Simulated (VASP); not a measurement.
Co:

```
Co
1.0
     2.42738    0.00000    0.00000
    -1.21369    2.10217    0.00000
     0.00000    0.00000    3.92305
Co
2
Cartesian
  0.0000 1.4014 0.9808
  1.2137 0.7007 2.9423
```

Base run:

```yaml
Program: VASP 6.6.1
Functional: LDA
Potentials_or_basis: VASP PAW LDA potentials, release 64 (Co_sv)
Cutoff: 690 eV
k_mesh: 15 × 15 × 8
Occupations: fermi-dirac, width 0.01 eV
Spin: collinear spin, ferromagnetic start
Starting_moments: "[1.558, 1.558] μB"
```

Its results: pressure -1.1 GPa; net moment 3.02 μB per cell; site moments Co +1.54 μB.

Question: The run is repeated on the same cell with these changes: occupations from fermi-dirac, width 0.01 eV to methfessel-paxton, width 0.3 eV. What comes out?

Answer: Pressure -1.5 GPa; net moment 3.04 μB per cell; site moments Co +1.55 μB.

Run times: of two timed runs behind this (LDA single point), the shorter took 1.9 min of wall time and the longer 7.1 min, on one MPI rank of AMD EPYC 7R43 (Zen 3) or AMD EPYC 9R45 (Zen 5). Shared hosts.
